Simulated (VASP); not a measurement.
Input of a VASP 6.6.1 run:

INCAR

```
SYSTEM = HgTe
PREC = Accurate
ENCUT = 520
EDIFF = 1E-6
ISMEAR = 0
SIGMA = 0.15
LREAL = .False.
LASPH = .True.
NELM = 60
ALGO = Normal
ISIF = 2
LWAVE = .False.
LCHARG = .True.
GGA = PE
LELF = .True.
LVHAR = .True.
NBANDS = 26
```

Contents of KPOINTS:

```
Automatic mesh
0
Gamma
  10 10 8
  0 0 0
```

File POSCAR:

```
HgTe
1.0
    2.9664296394     -3.4783879297      0.0000000000
    2.9664296394      3.4783879297      0.0000000000
    0.0000000000      0.0000000000      5.8781768394
Hg Te
2 2
Direct
    0.3117181608      0.6478291690      0.7500000000
    0.6680555041      0.3319444959      0.2500000000
    0.7707545029      0.2292454971      0.7500000000
    0.2292454971      0.7707545029      0.2500000000
```

Potentials or basis: VASP PAW PBE potentials, release 64 (Hg, Te).

The run is started by

```sh
$ cat potpaw_PBE.64/Hg/POTCAR potpaw_PBE.64/Te/POTCAR > POTCAR
$ mpirun -np 1 vasp_std > vasp.out
```

(1) Estimate the band gap on the k mesh.

(2) What does it give for the pressure?

Results:

(1) zero (band 18 reaches 4.25 eV, above the bottom of band 19 at 2.09 eV).

(2) 0.2 GPa.

Caveat: the cell differs from its parent crystal (atom 1 (Hg) moved -0.120 Å along Cartesian [1 0 0]); spin-orbit coupling is left out, which moves the levels of the heavy elements.

Time and hardware: the PBE single point behind this (4 atoms in its input) took 8.8 min of wall time on one MPI rank of Intel Xeon 6975P-C. The host was shared, so the time is rough.
